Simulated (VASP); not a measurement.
# Al36Si (a cell with a defect) in VASP: further runs

Aim: see how the results for Al36Si (a cell with a defect) move with the level of theory and the settings. Levels: PBE, LDA. Tasks: single point.

Program: VASP 6.6.1. These are calculated values, not measurements. Logs are shortened: lines on timing, memory, paths and dates and some standing lists are left out, and cuts for length are marked.

## 1. The cell of the first run

The cell holds a defect, 37 atoms: a = 8.568 Å, b = 8.568 Å, c = 11.424 Å, α = 60.00°, β = 60.00°, γ = 60.00°.

## 2. Single point, PBE

File INCAR:

```
SYSTEM = Al36Si
ALGO = Normal
EDIFF = 1E-6
ENCUT = 400
GGA = PE
GGA_COMPAT = .False.
ISIF = 2
ISMEAR = 1
LASPH = .True.
LCHARG = .False.
LREAL = Auto
LWAVE = .False.
NBANDS = 80
NELM = 120
PREC = Accurate
SIGMA = 0.1
```

File KPOINTS:

```
k-points
0
Gamma
  2 2 2
  0 0 0
```

File POSCAR:

```
Al36Si
1.0
    0.0000000000      6.0583944000      6.0583944000
    6.0583944000      0.0000000000      6.0583944000
    8.0778592000      8.0778592000      0.0000000000
Al Si
36 1
Direct
    0.0011815837      0.0007157837     -0.0031244045
   -0.0142491549      0.0059182347      0.2439062072
   -0.0586898898      0.0196065974      0.5406792062
    0.0095138243      0.0007586994      0.7490254968
   -0.0061190305      0.3312619429      0.0021883892
    0.0022378041      0.3264230371      0.2507978228
   -0.0045613570      0.3360341644      0.5006127737
   -0.0073956889      0.3340409796      0.7508732017
   -0.0048382456      0.6624309570      0.0058898031
   -0.0026944433      0.6646769316      0.2493024389
   -0.0053728757      0.6626750810      0.5046100581
   -0.0057855263      0.6619435341      0.7577746589
    0.3248935890     -0.0071471907      0.0074899176
    0.3988511379      0.0661489618      0.1854472160
    0.3301073466     -0.0019633090      0.4882723754
    0.3298300454     -0.0025974704      0.7487532712
    0.3241457010      0.3634255802     -0.0210665346
    0.3304368068      0.3467833821      0.2492154728
    0.3291907671      0.3227336107      0.5033618932
    0.3224343565      0.3122042533      0.7646987088
    0.3333279194      0.6687077025     -0.0029520198
    0.3381505668      0.6539639446      0.2451288703
    0.3507733006      0.6109719433      0.5385618754
    0.3336431844      0.6764526588      0.7483580551
    0.6959451171     -0.0084832707     -0.0210937076
    0.6787677937     -0.0023527686      0.2495432206
    0.6550875097     -0.0030083053      0.5034407507
    0.6433026216     -0.0104796743      0.7656460514
    0.6602297137      0.3276491871      0.0005511361
    0.6658545538      0.3332585115      0.2508728426
    0.6641408159      0.3327081182      0.4956414690
    0.6651228418      0.3322146706      0.7439862903
    0.6633764220      0.6611258257      0.0026791752
    0.6597633360      0.6697080500      0.2502681032
    0.6677685923      0.6633732033      0.5006126499
    0.6661643719      0.6599486986      0.7509963160
    0.2100100152      0.8821999935      0.3717491758
```

Potentials or basis: VASP PAW PBE potentials, release 64 (Al, Si).

Launch:

```
> cat potpaw_PBE.64/Al/POTCAR potpaw_PBE.64/Si/POTCAR > POTCAR
> mpirun -np 1 vasp_std > vasp.out
```

OUTCAR:

```text
SYSTEM = Al36Si
   EDIFF = 1E-6
   ENCUT = 400
   GGA = PE
   ISIF = 2
   ISMEAR = 1
   LASPH = .True.
   LREAL = Auto
   NELM = 120
   PREC = Accurate

 ion  position               nearest neighbor table
   1  0.001  0.001  0.997-  25 2.77   2 2.78   4 2.80  13 2.80  16 2.83  26 2.83   5 2.83   8 2.83
                            21 2.85  29 2.86   9 2.87  10 2.88
   2  0.986  0.006  0.244-  37 2.48  26 2.63  30 2.78   5 2.78   1 2.78  13 2.81  10 2.85   6 2.86
                            27 2.90  11 2.96  22 3.02   3 3.27
   3  0.941  0.020  0.541-  37 2.35  31 2.56  28 2.57   4 2.64   7 2.75  27 2.80  12 2.81  15 3.00
                             6 3.01  11 3.07   2 3.27
   4  0.010  0.001  0.749-   3 2.64  25 2.66  16 2.73  24 2.78   1 2.80   8 2.80   7 2.86  15 2.87
                            32 2.90   9 2.92  12 2.92  28 3.09
   5  0.994  0.331  0.002-  20 2.77   2 2.78  12 2.81  30 2.83  33 2.83   1 2.83  17 2.85   6 2.86
                             9 2.86   8 2.86  13 2.87  29 2.88
   6  0.002  0.326  0.251-   9 2.84  31 2.85  30 2.85   5 2.86   2 2.86   7 2.87  10 2.87  18 2.89
                            14 2.94  34 2.94  17 2.95   3 3.01  37 3.16
   7  0.995  0.336  0.501-   3 2.75  32 2.81  35 2.81  11 2.82  19 2.82   8 2.84  10 2.84   4 2.86
                             6 2.87  18 2.87  31 2.88  15 2.89
   8  0.993  0.334  0.751-  36 2.79   4 2.80  11 2.81  20 2.82   1 2.83   7 2.84  29 2.85  32 2.85
                            12 2.86  19 2.86   5 2.86  16 2.89
   9  0.995  0.662  0.006-  17 2.70  25 2.70  10 2.80  34 2.83   6 2.84  12 2.84   5 2.86  33 2.87
[... 43 lines left out ...]
  31  0.664  0.333  0.496-   3 2.56  23 2.57  30 2.79  32 2.84  34 2.85   6 2.85  19 2.87  27 2.87
                            35 2.88   7 2.88  20 3.00  28 3.02
  32  0.665  0.332  0.744-   7 2.81  35 2.81  25 2.81  17 2.81  31 2.84  36 2.85   8 2.85  29 2.89
                            24 2.90   4 2.90  20 2.91  28 2.91
  33  0.663  0.661  0.003-  28 2.76  22 2.78  12 2.82  30 2.82  21 2.83   5 2.83  25 2.85  34 2.85
                             9 2.87  36 2.87  13 2.87  29 2.88
  34  0.660  0.670  0.250-   9 2.83  31 2.85  33 2.85  30 2.85  22 2.86  10 2.87  35 2.87  26 2.89
                            14 2.94   6 2.94  25 2.94  23 3.01  37 3.20
  35  0.668  0.663  0.501-  23 2.76   7 2.81  32 2.81  11 2.82  27 2.82  36 2.84  10 2.85  24 2.85
                            26 2.87  34 2.87  31 2.88  15 2.88
  36  0.666  0.660  0.751-   8 2.79  24 2.80  11 2.81  28 2.82  21 2.83  35 2.84  29 2.85  32 2.85
                            12 2.86  27 2.86  33 2.87  16 2.89
  37  0.210  0.882  0.372-  14 2.32   3 2.35  23 2.36   2 2.48  22 2.49  11 2.66  15 2.74   6 3.16
                            34 3.20

  LATTYP: Found a base centered monoclinic cell.
 ALAT       =    14.8399749405
 B/A-ratio  =     0.5773502692
 C/A-ratio  =     0.7698003589
 COS(beta)  =    -0.5773502692

  Lattice vectors:

 A1 = (   0.0000000000,  -6.0583944000,  -6.0583944000)
 A2 = (  -6.0583944000,   0.0000000000,  -6.0583944000)
 A3 = (   8.0778592000,   8.0778592000,   0.0000000000)

Analysis of symmetry for initial positions (statically):
=====================================================================
 Subroutine PRICEL returns:
 Original cell was already a primitive cell.

 Routine SETGRP: Setting up the symmetry group for a
 base centered monoclinic supercell.

 Subroutine GETGRP returns: Found  1 space group operations
 (whereof  1 operations were pure point group operations)
 out of a pool of  4 trial point group operations.

The static configuration has the point symmetry C_1 .

Analysis of symmetry for dynamics (positions and initial velocities):
=====================================================================
 Subroutine PRICEL returns:
 Original cell was already a primitive cell.

 Routine SETGRP: Setting up the symmetry group for a
 base centered monoclinic supercell.

 Subroutine GETGRP returns: Found  1 space group operations
 (whereof  1 operations were pure point group operations)
 out of a pool of  4 trial point group operations.

The dynamic configuration has the point symmetry C_1 .

 Subroutine INISYM returns: Found  1 space group operations
 (whereof  1 operations are pure point group operations),
 and found     1 'primitive' translations

----------------------------------------------------------------------------------------

                                     Primitive cell

  volume of cell :     592.9818

  direct lattice vectors                    reciprocal lattice vectors
     0.000000000  6.058394400  6.058394400    -0.082530117  0.082530117  0.082530117
[... 92 lines left out ...]

 Generating k-lattice:

  Cartesian coordinates                     Fractional coordinates (reciprocal lattice)
    -0.041265059  0.041265059  0.041265059     0.500000000  0.000000000  0.000000000
     0.041265059 -0.041265059  0.041265059     0.000000000  0.500000000  0.000000000
     0.030948794  0.030948794 -0.030948794     0.000000000  0.000000000  0.500000000

  Length of vectors
     0.071473178  0.071473178  0.053604884

  Shift w.r.t. Gamma in fractional coordinates (k-lattice)
     0.000000000  0.000000000  0.000000000

 Subroutine IBZKPT returns following result:
 ===========================================

 Found      8 irreducible k-points:

 Following reciprocal coordinates:
            Coordinates               Weight
  0.000000  0.000000  0.000000      1.000000
  0.500000  0.000000  0.000000      1.000000
  0.000000  0.500000  0.000000      1.000000
  0.500000  0.500000  0.000000      1.000000
  0.000000  0.000000  0.500000      1.000000
  0.500000  0.000000  0.500000      1.000000
  0.000000  0.500000  0.500000      1.000000
  0.500000  0.500000  0.500000      1.000000
   k-points           NKPTS =      8   k-points in BZ     NKDIM =      8   number of bands    NBANDS=     80
   number of dos      NEDOS =    301   number of ions     NIONS =     37
   total plane-waves  NPLWV = 250880
   dimension x,y,z NGX =    56 NGY =   56 NGZ =   80
   dimension x,y,z NGXF=   112 NGYF=  112 NGZF=  160
   ions per type =              36   1
   NGX,Y,Z   is equivalent  to a cutoff of  10.87, 10.87, 11.64 a.u.
   NGXF,Y,Z  is equivalent  to a cutoff of  21.73, 21.73, 23.28 a.u.
 SYSTEM =  Al36Si
   PREC   = accura    normal or accurate (medium, high low for compatibility)
   ISTART =      0    job   : 0-new  1-cont  2-samecut
   ICHARG =      2    charge: 1-file 2-atom 10-const
   ISPIN  =      1    spin polarized calculation?
   LNONCOLLINEAR =      F non collinear calculations
   LSORBIT =      F    spin-orbit coupling
   LASPH  =      T    aspherical Exc in radial PAW
   ENCUT  =  400.0 eV  29.40 Ry    5.42 a.u.  13.97 13.97 18.63*2*pi/ulx,y,z
   NELM   =    120;   NELMIN=  2; NELMDL= -5     # of ELM steps
   EDIFF  = 0.1E-05   stopping-criterion for ELM
   LREAL  =      T    real-space projection
   EDIFFG = 0.1E-04   stopping-criterion for IOM
   NSW    =      0    number of steps for IOM
   IBRION =     -1    ionic relax: 0-MD 1-quasi-New 2-CG
   NFREE  =      0    steps in history (QN), initial steepest desc. (CG)
   ISIF   =      2    stress and relaxation
   ISYM   =      2    0-nonsym 1-usesym 2-fastsym
   POTIM  = 0.5000    time-step for ionic-motion
   TEBEG  =    0.0;   TEEND  =   0.0 temperature during run
   PSTRESS=    0.0 pullay stress
   NELECT =     112.0000    total number of electrons
   NUPDOWN=      -1.0000    fix difference up-down
   EMIN   =  10.00;   EMAX   =-10.00  energy-range for DOS
   EFERMI =   0.00;   METHOD = LEGACY
   ISMEAR =     1;   SIGMA  =   0.10  broadening in eV -4-tet -1-fermi 0-gaus
   EFERMI_NEDOS =   21; number of points for ismear=-14 and -15
   IALGO  =     38    algorithm
   IMIX   =      4    mixing-type and parameters
     AMIX     =   0.40;   BMIX     =  1.00
     AMIX_MAG =   1.60;   BMIX_MAG =  1.00
  volume/ion in A,a.u.               =      16.03       108.15
  Fermi-wavevector in a.u.,A,eV,Ry     =   0.939291  1.775004 12.003992  0.882268
  Thomas-Fermi vector in A             =   2.066589
   LORBIT       =      0    0 simple, 1 ext, 2 COOP (PROOUT), +10 PAW based schemes
   GGA     = PE    functional components
   LHFCALC =     F    Hartree Fock is set to
   AEXX    =    0.0000 exact exchange contribution
   IVDW    =     0    specifies the selected vdW correction
   LEPSILON=     F    determine dielectric tensor
   LRPA    =     F    only Hartree local field effects (RPA)
 non-spin polarized calculation
 Methfessel and Paxton  Order N= 1 SIGMA  =   0.10
  energy-cutoff  :      400.00
  volume of cell :      592.98
 maximum number of plane-waves:     10796
 NGX is ok and might be reduce to    56

 number of electron     112.0000000 magnetization

 Free energy of the ion-electron system (eV)
  ---------------------------------------------------
  ext. energy  EPLUGINS =         0.00000000
  ---------------------------------------------------
  free energy    TOTEN  =      -138.34512440 eV

  energy without entropy =     -138.35272559  energy(sigma->0) =     -138.34765813

 E-fermi :   8.5369     XC(G=0): -10.3031

 val. band max:        8.5032770103   @ k =   0.5000   0.0000   0.0000
 cond. band min:       8.5730646688   @ k =   0.5000   0.5000   0.5000
 fundamental gap:      0.0697876586
 Fermi energy:         8.5368838920

 k-point     1 :       0.0000    0.0000    0.0000
  band No.  band energies     occupation
      1      -3.2213      2.00000
      2      -1.8452      2.00000
      3      -1.3716      2.00000
      4      -0.8271      2.00000
      5      -0.4006      2.00000
      6      -0.2311      2.00000
[... 557 lines left out ...]
     67      10.0099     -0.00000
     68      10.2063     -0.00000
 [bands above 68 left out]

------------------------ aborting loop because EDIFF is reached ----------------------------------------

  FORCE on cell =-STRESS in cart. coord.  units (eV):
  Direction    XX          YY          ZZ          XY          YZ          ZX
  --------------------------------------------------------------------------------------
  -------------------------------------------------------------------------------------
  Total       19.0676260     19.2294400     15.1970240      4.1269204     -1.9474469     -2.1255328
  in kB       51.5188129     51.9560182     41.0608345     11.1505249     -5.2618063     -5.7429765
  external PRESSURE =      48.1785552 kB  Pullay stress =       0.0000000 kB

 VOLUME and BASIS-vectors are now :
 -----------------------------------------------------------------------------
  energy-cutoff  :      400.00
  volume of cell :      592.98
      direct lattice vectors                 reciprocal lattice vectors
     0.000000000  6.058394400  6.058394400    -0.082530117  0.082530117  0.082530117
     6.058394400  0.000000000  6.058394400     0.082530117 -0.082530117  0.082530117
     8.077859200  8.077859200  0.000000000     0.061897588  0.061897588 -0.061897588

 POSITION                                       TOTAL-FORCE (eV/Angst)
 -----------------------------------------------------------------------------------
      8.05696      8.05978      0.01150         0.000030     -0.002079      0.001018
      2.00609      7.94231      6.00792         0.003956      0.002852     -0.001345
      4.48631     10.07036      5.82161         0.000101      0.003910     -0.002270
      6.05512      6.10816      0.06224        -0.001894     -0.007135     -0.000268
      2.02459      6.03900      8.02824        -0.001034     -0.001442      0.000345
      4.00351      2.03947      1.99116        -0.004738      0.001814      0.000055
[... 29 lines left out ...]
     10.06467     10.10233      8.03412        -0.000999     -0.000371     -0.001601
      8.34765      4.27526      6.61704        -0.001081      0.002417      0.002491
 -----------------------------------------------------------------------------------
    total drift:                                0.000689      0.002717      0.002443

  FREE ENERGIE OF THE ION-ELECTRON SYSTEM (eV)
  ---------------------------------------------------
  free  energy   TOTEN  =      -138.3451243981 eV

  energy  without entropy=     -138.3527255866  energy(sigma->0) =     -138.34765813
```

It took 13 min on 1 thread of Oxide Virtual Turin-like, shared host; peak memory 0.56 GiB.

Results:

```
Free energy            : -138.3451 eV
Pressure               : 4.8 GPa
Largest force          : 0.009 eV/Å
Band gap on the k mesh : zero (bands 56 and 57 overlap by 0.68 eV)
```

Forces on the atoms (eV/Å):
```
Al   0.000 -0.002  0.001
Al   0.004  0.003 -0.001
Al   0.000  0.004 -0.002
Al  -0.002 -0.007  0.000
Al  -0.001 -0.001  0.000
Al  -0.005  0.002  0.000
Al   0.002  0.002 -0.001
Al   0.001 -0.001 -0.003
Al  -0.001 -0.001  0.002
Al   0.000  0.001  0.001
Al   0.000 -0.002  0.002
Al   0.000  0.000  0.000
Al  -0.001 -0.002  0.006
Al   0.002  0.003 -0.009
Al  -0.002 -0.003  0.001
Al   0.001  0.001  0.004
Al   0.001  0.000 -0.001
Al   0.004  0.000  0.005
Al   0.001 -0.001 -0.004
Al   0.003 -0.003 -0.001
Al  -0.002 -0.001  0.000
Al   0.002  0.002 -0.001
Al   0.004  0.000 -0.002
Al  -0.005 -0.001 -0.002
Al   0.000  0.001 -0.001
Al   0.000  0.004  0.003
Al  -0.002  0.002 -0.006
Al  -0.003  0.003 -0.001
Al  -0.003 -0.002  0.006
Al  -0.001 -0.002  0.000
Al  -0.002 -0.001  0.004
Al   0.004  0.005  0.003
Al  -0.004 -0.003  0.002
Al   0.003 -0.002 -0.003
Al   0.001  0.001 -0.001
Al  -0.001  0.000 -0.002
Si  -0.001  0.002  0.002
```

Caveat: the k points lie up to 0.45 Å⁻¹ apart, too coarse for converged energies and pressures of a metal.

## 3. Single point, LDA

File INCAR:

```
SYSTEM = Al36Si
PREC = Accurate
ENCUT = 400
EDIFF = 1E-6
ISMEAR = 1
SIGMA = 0.1
LREAL = Auto
LASPH = .TRUE.
NELM = 120
ALGO = Normal
ISIF = 2
LWAVE = .FALSE.
LCHARG = .TRUE.
LELF = .TRUE.
LVHAR = .TRUE.
NBANDS = 80
GGA_COMPAT = .FALSE.
```

File KPOINTS:

```
Automatic mesh
0
G
  2 2 2
  0 0 0
```

File POSCAR:

```
Al36Si
1.0
    0.0000000000      6.0583944000      6.0583944000
    6.0583944000      0.0000000000      6.0583944000
    8.0778592000      8.0778592000      0.0000000000
Al Si
36 1
Direct
   -0.0067455800     -0.0054642600      0.0004590300
   -0.0009411000      0.0001933100      0.2507656600
   -0.0008894300     -0.0017136000      0.4952478100
   -0.0023088500     -0.0003257400      0.7439533300
   -0.0028063000      0.3282234300      0.0019460700
   -0.0083675500      0.3369611000      0.2508922000
    0.0022928600      0.3295232300      0.5006398800
    0.0001102400      0.3268259600      0.7507943800
    0.0290791600      0.6584935000     -0.0210584400
    0.0131116900      0.6649500100      0.2489407800
   -0.0113292500      0.6632731700      0.5033215700
   -0.0211945800      0.6567941000      0.7641357600
    0.3266327900     -0.0023824000      0.0027313400
    0.3354504600     -0.0053992600      0.2499353000
    0.3293014600      0.0019220000      0.5005722400
    0.3255374700      0.0002670700      0.7510418600
    0.3280532400      0.3296627700      0.0058310100
    0.3305188800      0.3319524900      0.2492263400
    0.3291397400      0.3287264900      0.5044313600
    0.3277751200      0.3286078900      0.7577077700
    0.3345407100      0.6676861700     -0.0029403000
    0.3203290000      0.6726192600      0.2456243100
    0.2776348000      0.6848247100      0.5373564700
    0.3418472200      0.6681809300      0.7479469300
    0.6570009600      0.0304261800     -0.0212821300
    0.6632973000      0.0131135900      0.2496855700
    0.6628305300     -0.0108770100      0.5036184200
    0.6548890500     -0.0232142500      0.7661023600
    0.6665348100      0.3354235500     -0.0031877600
    0.6719713900      0.3197605700      0.2434596300
    0.6860575400      0.2743291200      0.5418458600
    0.6665218700      0.3442132400      0.7491418200
    0.6589712200      0.6589827400      0.0074197300
    0.7317313000      0.7337067800      0.1853761800
    0.6640603100      0.6641817000      0.4880331000
    0.6632785500      0.6640228600      0.7488416700
    0.5505039500      0.5422458100      0.3717953400
```

Potentials or basis: VASP PAW LDA potentials, release 64 (Al, Si).

Launch:

```
> cat potpaw_LDA.64/Al/POTCAR potpaw_LDA.64/Si/POTCAR > POTCAR
> mpirun -np 1 vasp_std > vasp.out
```

Wall time 9.3 min (1 thread of Oxide Virtual Turin-like, shared host); peak memory 0.45 GiB.

Results (log left out):

```
Free energy            : -155.3460 eV
Pressure               : 1.4 GPa
Largest force          : 0.036 eV/Å
Band gap on the k mesh : zero (bands 56 and 57 overlap by 0.69 eV)
```

Forces in eV/Å, atoms in the order of the input:
```
Al  -0.001 -0.001  0.005
Al  -0.001 -0.002  0.004
Al  -0.005 -0.002  0.014
Al   0.005  0.006  0.008
Al  -0.003 -0.001  0.001
Al  -0.027  0.018  0.005
Al  -0.004  0.008 -0.012
Al  -0.003 -0.007 -0.006
Al  -0.017  0.011  0.019
Al  -0.004  0.007  0.015
Al   0.001 -0.011 -0.005
Al   0.008  0.005 -0.012
Al  -0.002 -0.003  0.001
Al   0.018 -0.027  0.004
Al   0.007 -0.003 -0.014
Al  -0.008 -0.003 -0.007
Al   0.008  0.008 -0.009
Al  -0.010 -0.009 -0.005
Al   0.004  0.001 -0.015
Al  -0.004 -0.003 -0.014
Al   0.002 -0.008 -0.002
Al  -0.002 -0.020 -0.004
Al   0.022  0.003 -0.001
Al   0.010  0.007  0.011
Al   0.010 -0.016  0.021
Al   0.011 -0.004  0.016
Al  -0.010  0.001 -0.004
Al   0.005  0.007 -0.010
Al  -0.008 -0.001 -0.001
Al  -0.023 -0.001 -0.002
Al   0.000  0.016  0.002
Al   0.008  0.009  0.008
Al  -0.021 -0.019 -0.013
Al   0.007  0.012  0.019
Al   0.008  0.008  0.004
Al  -0.005 -0.006 -0.003
Si   0.023  0.021 -0.017
```

Stress tensor (GPa, compression positive):
```
 1.67  1.11 -0.45
 1.11  1.59 -0.56
-0.45 -0.56  0.86
```

Levels at points of the mesh, in eV from the Fermi level:
```
           k point  band 52  band 53  band 54  band 55  band 56  band 57  band 58  band 59
(0.00, 0.00, 0.00)    -1.15    -1.06    -0.75    -0.22    -0.09    -0.09     0.02     0.06
(0.50, 0.00, 0.00)    -1.05    -0.89    -0.76    -0.03     0.06     0.09     0.16     0.42
(0.00, 0.50, 0.00)    -1.05    -0.89    -0.76    -0.03     0.05     0.10     0.16     0.41
(0.50, 0.50, 0.00)    -1.05    -0.53    -0.19    -0.13     0.07     0.09     0.19     0.24
(0.00, 0.00, 0.50)    -1.24    -1.17    -0.98    -0.88    -0.82    -0.47    -0.46    -0.38
(0.50, 0.00, 0.50)    -0.93    -0.32    -0.12    -0.08     0.12     0.29     0.49     0.64
(0.00, 0.50, 0.50)    -0.94    -0.29    -0.15    -0.09     0.12     0.29     0.48     0.64
(0.50, 0.50, 0.50)    -0.87    -0.51    -0.05     0.04     0.23     0.32     0.41     0.45
```

Caveat: the k points lie up to 0.45 Å⁻¹ apart, too coarse for converged energies and pressures of a metal.

The gap in the log of VASP goes by the Fermi energy; the results here count the filled bands.